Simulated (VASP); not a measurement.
Wanted: the native input for a VASP 6.6.1 run.

```yaml
Task: single point
Functional: PBEsol
Potentials_or_basis: VASP PAW PBE potentials, release 64 (Co, W_sv)
Cutoff: 520 eV
k_mesh: 12 × 12 × 12
Occupations: gaussian, width 0.15 eV
Spin: no spin polarisation
Dipole_correction: no
Further_INCAR_settings: ALGO = Fast; EDIFF = 1e-06; NBANDS = 34
```

The structure of CoW3 lies in POSCAR:

```
CoW3
1.0
    3.8582449849      0.0000000000      0.0000000000
    0.0000000000      3.8582449849      0.0000000000
    0.0000000000      0.0000000000      3.8582449849
Co W
1 3
Direct
    0.0000000000      0.0000000000      0.0000000000
    0.0000000000      0.5000000000      0.5259185201
    0.5000000000      0.0000000000      0.5000000000
    0.5000000000      0.5000000000      0.0000000000
```

This cell differs from its parent crystal: atom 2 (W) moved +0.100 Å along Cartesian [0 0 1].

The input as run:

INCAR

```
SYSTEM = CoW3
PREC = Accurate
ENCUT = 520
EDIFF = 1E-6
ISMEAR = 0
SIGMA = 0.15
LREAL = .False.
LASPH = .True.
NELM = 80
ALGO = Fast
ISIF = 2
LWAVE = .False.
LCHARG = .False.
GGA = PS
NBANDS = 34
```

KPOINTS

```
regular mesh
0
Gamma
  12 12 12
  0 0 0
```

Potentials or basis: VASP PAW PBE potentials, release 64 (Co, W_sv).

Launch:

```sh
$ cat potpaw_PBE.64/Co/POTCAR potpaw_PBE.64/W_sv/POTCAR > POTCAR
$ mpirun -np 1 vasp_std > vasp.out
```

It gave:

| Property | Result |
| --- | --- |
| Pressure | 1.3 GPa |
| Largest force | 1.376 eV/Å |
| Band gap on the k mesh | zero (an odd number of electrons rules out a gap without spin polarisation) |

Caveat: the cell differs from its parent crystal (atom 2 (W) moved +0.100 Å along Cartesian [0 0 1]); the PAW data sets were made with another functional, which shifts forces and pressure a little; spin-orbit coupling is left out, which moves the levels of the heavy elements; the run has no spin polarisation.

Run time: 21 min on 1 thread of Intel Xeon 8259CL, on a shared host, peak memory 0.61 GiB.
